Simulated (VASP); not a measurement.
The system is CaO.

```
CELL_PARAMETERS angstrom
0.00000 2.39755 2.39755
2.39755 0.00000 2.39755
2.39755 2.39755 0.00000
ATOMIC_POSITIONS crystal
Ca 0.00000 0.00000 0.00000
O 0.50000 0.50000 0.50000
```

Base run:

| Quantity | Value |
| --- | --- |
| Program | VASP 6.6.1 |
| Functional | r2SCAN |
| Potentials or basis | VASP PAW PBE potentials, release 64 (Ca_sv, O) |
| Cutoff | 660 eV |
| k mesh | 6 × 6 × 6, shifted |
| Occupations | gaussian, width 0.01 eV |
| Spin | no spin polarisation |

Its results: band gap on the k mesh 4.52 eV (least direct gap 4.86 eV); pressure 0.9 GPa.

Q: The run is repeated on the same cell with these changes: k mesh from 6 × 6 × 6, shifted to 6 × 6 × 6, through Γ. What comes out?

A: Band gap on the k mesh 4.19 eV (least direct gap 4.56 eV); pressure 0.9 GPa.

Caveats: the PAW data sets were made with another functional, which shifts forces and pressure a little; a shifted mesh leaves out Γ, where band edges can lie (at least some runs).

A k mesh can miss the band edges.

Of two timed runs behind this (r2SCAN single point; inputs of 2 atoms), the shorter took 6 min of wall time and the longer 13 min, on one MPI rank of Intel Xeon 8481C. Launch command: `mpirun -np 1 vasp_std > vasp.out`. The hosts were shared with other jobs.
